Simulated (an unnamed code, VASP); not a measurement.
# Two plane-wave programs on AlRu

File INCAR:

```
PREC     = Accurate       # precision mode
ENCUT    = 500            # plane-wave cutoff, eV
EDIFF    = 1E-6           # SCF threshold, eV
ISMEAR   = 0              # smearing method
SIGMA    = 0.15           # smearing width, eV
LREAL    = False          # projectors in reciprocal space
LASPH    = True           # aspherical terms in the spheres
NELM     = 120            # most SCF steps
ALGO     = Normal         # electronic algorithm
ISIF     = 2              # what is computed and relaxed
LWAVE    = False          # write WAVECAR
LCHARG   = False          # write CHGCAR
GGA      = PE             # functional
NBANDS   = 25             # bands
GGA_COMPAT= False
```

KPOINTS

```
regular mesh
0
Gamma
  18 18 18
```

File POSCAR:

```
AlRu
1.0
   -3.0040847246      0.0000000000     -3.0040847246
    0.0000000000     -3.0040847246     -3.0040847246
   -3.0040847246     -3.0040847246      0.0000000000
Al Ru
2 2
Direct
    0.5000000000      0.5000000000      0.5000000000
    0.0000000000      0.0000000000      0.0000000000
    0.2812075086      0.2187924914      0.2812075086
    0.7187924914      0.7812075086      0.7187924914
```

Input for the unnamed code:

```yaml
crystal:
  lattice:
    - [-3.0040847246, 0.0, -3.0040847246]
    - [0.0, -3.0040847246, -3.0040847246]
    - [-3.0040847246, -3.0040847246, 0.0]
  atoms:
    - { symbol: Al, position: [0.5, 0.5, 0.5] }
    - { symbol: Al, position: [0.0, 0.0, 0.0] }
    - { symbol: Ru, position: [0.2812075086, 0.2187924914, 0.2812075086] }
    - { symbol: Ru, position: [0.7187924914, 0.7812075086, 0.7187924914] }
basis:
  ecutwfc: 420
kpoints:
  mp_grid: { grid: [18, 18, 18] }
hamiltonian:
  xc: pbe
scf:
  occupations: { method: gaussian, width: 0.15 }
output:
  forces: true
  stress: true
  eigenvalues: true
```

Change from the starting cell: mode 4 (180.9 1/cm) frozen in, largest displacement +0.188 Å.

Alike in both runs: task single point; functional PBE; k mesh 18 × 18 × 18; occupations gaussian, width 0.15 eV; no spin polarisation.

|  | VASP | unnamed code |
| --- | --- | --- |
| version | VASP 6.6.1 | unnamed code |
| potentials or method | VASP PAW PBE potentials, release 64 (Al, Ru_pv) | scalar-relativistic, plane waves, PAW |
| plane-wave cutoff (eV) | 500 | 420 |
| valence electrons in the cell | 34 | 38 |

```tsv
	VASP	unnamed code	unnamed code less VASP
gap on the k mesh at the Fermi level (eV)	none	none	-
pressure (GPa)	5.6	5.5	-0.01
traceless stress, the component that is largest in VASP (GPa)	3.66	3.66	-0.002
rms of the force components (eV/Å)	1.099	1.096	-0.0031
```

Atom by atom the forces differ by 0.003 eV/Å (rms over components). A gap of «none» marks a metal or a gap that the smearing closes. With one functional, cell and mesh, what is left measures potentials, basis and numerics. VASP's potentials hold 34 valence electrons a cell and the unnamed code's 38, so a difference there can come from the potentials and not from the codes.

Cost of the runs:

- unnamed code: 26 s of wall time on 2 threads of an Intel Xeon at 2.5 GHz (Skylake/Cascade Lake), started by `dft run input.yaml --threads 2 --pin off --max-ram 5120MiB --backend cpu --events-out ev --progress --plain --runs-dir out`.

Each run was timed once on a host shared with other jobs, which can slow it. A run may also have computed things that aren't shown. The unnamed code was a development build. These times show the scale of the cost.
